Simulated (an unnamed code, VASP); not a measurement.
## One calculation of Al3Cu, two programs

File INCAR:

```
SYSTEM = Al3Cu
ALGO = Normal ; EDIFF = 1E-6
ENCUT = 520 ; ISIF = 2
ISMEAR = 0 ; LASPH = .True.
LCHARG = .True. ; LELF = .True.
LREAL = .False. ; LVHAR = .True.
LWAVE = .False. ; NBANDS = 18
NELM = 60 ; PREC = Accurate
SIGMA = 0.15
```

File KPOINTS:

```
k-points
0
Gamma
  10 10 10
  0 0 0
```

File POSCAR:

```
Al3Cu
1.0
    3.9898006248      0.0000000000      0.0000000000
    0.0000000000      3.9898006248      0.0000000000
    0.0000000000      0.0000000000      3.5850382426
Al Cu
3 1
Direct
    0.0000000000      0.5000000000      0.5000000000
    0.5000000000      0.0000000000      0.5000000000
    0.5000000000      0.5000000000      0.0000000000
    0.0000000000      0.0000000000      0.0000000000
```

Input for the unnamed code:

```yaml
crystal:
  lattice:
    - [3.9898006248, 0.0, 0.0]
    - [0.0, 3.9898006248, 0.0]
    - [0.0, 0.0, 3.5850382426]
  atoms:
    - { symbol: Al, position: [0.0, 0.5, 0.5] }
    - { symbol: Al, position: [0.5, 0.0, 0.5] }
    - { symbol: Al, position: [0.5, 0.5, 0.0] }
    - { symbol: Cu, position: [0.0, 0.0, 0.0] }
basis:
  ecutwfc: 520.0
kpoints:
  mp_grid: { grid: [10, 10, 10] }
hamiltonian:
  xc: lda
  pseudopotentials: { kind: paw, paw: { folder: soft_1 } }
scf:
  occupations: { method: gaussian, width: 0.15 }
output:
  forces: true
  stress: true
  eigenvalues: true
```

Change from the starting cell: mode 8 frozen in at +0.000 Å, strain +e along z and -e/2 along x and y -0.0700.

Alike in both runs: task single point; functional LDA; k mesh 10 × 10 × 10; occupations gaussian, width 0.15 eV; no spin polarisation.

```csv
,VASP,unnamed code
version,VASP 6.6.1,unnamed code
potentials or method,"VASP PAW LDA potentials, release 64 (Al, Cu), cutoff 520 eV","scalar-relativistic, plane waves, PAW"
valence electrons in the cell,20,28
```

|  | VASP | unnamed code | unnamed code less VASP |
| --- | --- | --- | --- |
| gap on the k mesh at the Fermi level (eV) | none | none | - |
| pressure (GPa) | 1.0 | 0.8 | -0.23 |
| traceless stress, the component that is largest in VASP (GPa) | 6.29 | 6.26 | -0.028 |

LDA's correlation is that of Perdew and Zunger in VASP and of Perdew and Wang (1992) in the unnamed code. A gap of «none» marks a metal or a gap that the smearing closes. VASP's potentials hold 20 valence electrons a cell and the unnamed code's 28, so a difference there can come from the potentials and not from the codes.

Time and hardware:

|  | unnamed code | VASP |
| --- | --- | --- |
| wall time | 11 s | not given |
| run on | 2 threads | 1 core |
| processor | Arm Neoverse N1 | Intel Xeon Platinum 8175M (Skylake/Cascade Lake) |
| launch command | `dft run input.yaml --threads 2 --pin off --max-ram 4096MiB --backend cpu --events-out ev --progress --plain --runs-dir out` | `mpirun -np 1 vasp_std > vasp.out` |

Each time is that of a single run on a shared host, so it is rough. A run may also have computed things that aren't shown. The unnamed code was a development build.
